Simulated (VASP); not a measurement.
# Au (Fm-3m) in VASP: single point with PBEsol

Aim: the single point of Au with PBEsol.

Everything below comes from runs of VASP 6.6.1. Logs are shortened: lines on timing, memory, paths and dates and some standing lists are left out, and cuts for length are marked.

**1. The cell of the first run**

The structure is cubic, space group Fm-3m (No. 225). Conventional cell: a = 4.084 Å, b = 4.084 Å, c = 4.084 Å, α = 90.00°, β = 90.00°, γ = 90.00°. Au (site symmetry m-3m) has 12 Au at 2.89 Å within 3.8 Å.

**2. Single point, PBEsol**

INCAR reads:

```
PREC = Accurate ; ENCUT = 500
EDIFF = 1E-6 ; ISMEAR = 0
SIGMA = 0.1 ; LREAL = False
LASPH = True ; NELM = 120
ALGO = Normal ; ISIF = 2
LWAVE = False ; LCHARG = False
GGA = PS ; NBANDS = 12
GGA_COMPAT = False
```

KPOINTS reads:

```
Automatic mesh
0
Gamma
  18 18 18
```

POSCAR reads:

```
Au
1.0
    0.0000000000      2.0418182666      2.0418182666
    2.0418182666      0.0000000000      2.0418182666
    2.0418182666      2.0418182666      0.0000000000
Au
1
Direct
    0.0000000000      0.0000000000      0.0000000000
```

Potentials or basis: VASP PAW PBE potentials, release 64 (Au).

Launch:

```
cat potpaw_PBE.64/Au/POTCAR > POTCAR
mpirun -np 1 vasp_std > vasp.out
```

OUTCAR:

```text
PREC = Accurate
   ENCUT = 500
   EDIFF = 1E-6
   ISMEAR = 0
   LREAL = False
   LASPH = True
   NELM = 120
   ISIF = 2
   GGA = PS

 ion  position               nearest neighbor table
   1  0.000  0.000  0.000-

  LATTYP: Found a face centered cubic cell.
 ALAT       =     4.0836365332

  Lattice vectors:

 A1 = (   0.0000000000,   2.0418182666,   2.0418182666)
 A2 = (   2.0418182666,   0.0000000000,   2.0418182666)
 A3 = (   2.0418182666,   2.0418182666,   0.0000000000)

Analysis of symmetry for initial positions (statically):
=====================================================================
 Subroutine PRICEL returns:
 Original cell was already a primitive cell.

 Routine SETGRP: Setting up the symmetry group for a
 face centered cubic supercell.

 Subroutine GETGRP returns: Found 48 space group operations
 (whereof 48 operations were pure point group operations)
 out of a pool of 48 trial point group operations.

The static configuration has the point symmetry O_h .

Analysis of symmetry for dynamics (positions and initial velocities):
=====================================================================
 Subroutine PRICEL returns:
 Original cell was already a primitive cell.

 Routine SETGRP: Setting up the symmetry group for a
 face centered cubic supercell.

 Subroutine GETGRP returns: Found 48 space group operations
 (whereof 48 operations were pure point group operations)
 out of a pool of 48 trial point group operations.

The dynamic configuration has the point symmetry O_h .

 Subroutine INISYM returns: Found 48 space group operations
 (whereof 48 operations are pure point group operations),
 and found     1 'primitive' translations

----------------------------------------------------------------------------------------

                                     Primitive cell

  volume of cell :      17.0248

  direct lattice vectors                    reciprocal lattice vectors
     0.000000000  2.041818267  2.041818267    -0.244879776  0.244879776  0.244879776
     2.041818267  0.000000000  2.041818267     0.244879776 -0.244879776  0.244879776
     2.041818267  2.041818267  0.000000000     0.244879776  0.244879776 -0.244879776

  length of vectors
     2.887567085  2.887567085  2.887567085     0.424144214  0.424144214  0.424144214

  position of ions in fractional coordinates (direct lattice)
     0.000000000  0.000000000  0.000000000

  ion indices of the primitive-cell ions
[... 81 lines left out ...]
   ISYM   =      2    0-nonsym 1-usesym 2-fastsym
   POTIM  = 0.5000    time-step for ionic-motion
   TEBEG  =    0.0;   TEEND  =   0.0 temperature during run
   PSTRESS=    0.0 pullay stress
   NELECT =      11.0000    total number of electrons
   NUPDOWN=      -1.0000    fix difference up-down
   EMIN   =  10.00;   EMAX   =-10.00  energy-range for DOS
   EFERMI =   0.00;   METHOD = LEGACY
   ISMEAR =     0;   SIGMA  =   0.10  broadening in eV -4-tet -1-fermi 0-gaus
   EFERMI_NEDOS =   21; number of points for ismear=-14 and -15
   IALGO  =     38    algorithm
   IMIX   =      4    mixing-type and parameters
     AMIX     =   0.40;   BMIX     =  1.00
     AMIX_MAG =   1.60;   BMIX_MAG =  1.00
  volume/ion in A,a.u.               =      17.02       114.89
  Fermi-wavevector in a.u.,A,eV,Ry     =   1.415290  2.674510 27.253076  2.003045
  Thomas-Fermi vector in A             =   2.536743
   LORBIT       =      0    0 simple, 1 ext, 2 COOP (PROOUT), +10 PAW based schemes
   GGA     = PS    functional components
   LHFCALC =     F    Hartree Fock is set to
   AEXX    =    0.0000 exact exchange contribution
   IVDW    =     0    specifies the selected vdW correction
   LEPSILON=     F    determine dielectric tensor
   LRPA    =     F    only Hartree local field effects (RPA)
 non-spin polarized calculation
 Gauss-broadening in eV      SIGMA  =   0.10
  energy-cutoff  :      500.00
  volume of cell :       17.02
 maximum number of plane-waves:       444
 NGX is ok and might be reduce to    24

 number of electron      11.0000000 magnetization

 Free energy of the ion-electron system (eV)
  ---------------------------------------------------
  ext. energy  EPLUGINS =         0.00000000
  ---------------------------------------------------
  free energy    TOTEN  =        -3.92509403 eV

  energy without entropy =       -3.92367236  energy(sigma->0) =       -3.92438319

 E-fermi :   9.2648     XC(G=0): -12.8904

 val. band max:        9.2625442316   @ k =   0.5000   0.1667   0.0556
 cond. band min:       9.2696657653   @ k =   0.5000   0.2778   0.1111
 fundamental gap:      0.0071215336
 Fermi energy:         9.2647796297

 k-point     1 :       0.0000    0.0000    0.0000
  band No.  band energies     occupation
      1      -0.6365      2.00000
      2       4.6123      2.00000
      3       4.6123      2.00000
      4       4.6123      2.00000
      5       6.1451      2.00000
      6       6.1451      2.00000
      7      23.7934      0.00000
      8      27.7936      0.00000
      9      27.7936      0.00000
     10      27.7936      0.00000
     11      32.6631      0.00000
     12      37.3382      0.00000
[... 331 lines left out ...]
 k-point    24 :      -0.2222    0.0556    0.0000
  band No.  band energies     occupation
      1       1.1675      2.00000
      2       4.3344      2.00000
      3       4.9189      2.00000
      4       4.9581      2.00000
      5       6.0469      2.00000
      6       6.5317      2.00000
      7      20.8485      0.00000
      8      24.8812      0.00000
      9      27.8125      0.00000
     10      30.0850      0.00000
     11      30.6929      0.00000
     12      32.1334      0.00000

 [... further k-points ...]

------------------------ aborting loop because EDIFF is reached ----------------------------------------

  FORCE on cell =-STRESS in cart. coord.  units (eV):
  Direction    XX          YY          ZZ          XY          YZ          ZX
  --------------------------------------------------------------------------------------
  -------------------------------------------------------------------------------------
  Total       -0.0292894     -0.0292894     -0.0292894     -0.0000000     -0.0000000     -0.0000000
  in kB       -2.7563825     -2.7563825     -2.7563825     -0.0000000     -0.0000000     -0.0000000
  external PRESSURE =      -2.7563825 kB  Pullay stress =       0.0000000 kB

 VOLUME and BASIS-vectors are now :
 -----------------------------------------------------------------------------
  energy-cutoff  :      500.00
  volume of cell :       17.02
      direct lattice vectors                 reciprocal lattice vectors
     0.000000000  2.041818267  2.041818267    -0.244879776  0.244879776  0.244879776
     2.041818267  0.000000000  2.041818267     0.244879776 -0.244879776  0.244879776
     2.041818267  2.041818267  0.000000000     0.244879776  0.244879776 -0.244879776

 POSITION                                       TOTAL-FORCE (eV/Angst)
 -----------------------------------------------------------------------------------
      0.00000      0.00000      0.00000         0.000000     -0.000000      0.000000
 -----------------------------------------------------------------------------------
    total drift:                               -0.000000     -0.000000     -0.000000

  FREE ENERGIE OF THE ION-ELECTRON SYSTEM (eV)
  ---------------------------------------------------
  free  energy   TOTEN  =        -3.9250940283 eV

  energy  without entropy=       -3.9236723604  energy(sigma->0) =       -3.92438319
```

Run time: 27 s. Hardware: 1 thread of Intel Xeon (Emerald Rapids), shared host; peak memory 0.17 GiB.

What came out:

```yaml
Free_energy: -3.9251 eV
Pressure: -0.3 GPa
Band_gap_on_the_k_mesh: zero (an odd number of electrons rules out a gap without spin polarisation)
```

Levels at points of the mesh, in eV from the Fermi level:
```
           k point  band 4  band 5  band 6  band 7  band 8  band 9
(0.00, 0.00, 0.00)   -4.65   -3.12   -3.12   14.53   18.53   18.53
(0.50, 0.00, 0.00)   -1.91   -1.91   -1.00    3.09   13.97   17.13
(0.50, 0.50, 0.00)   -1.59   -1.59    0.98    5.78    9.99    9.99
```

Caveat: the PAW data sets were made with another functional, which shifts forces and pressure a little; spin-orbit coupling is left out, which moves the levels of the heavy elements.
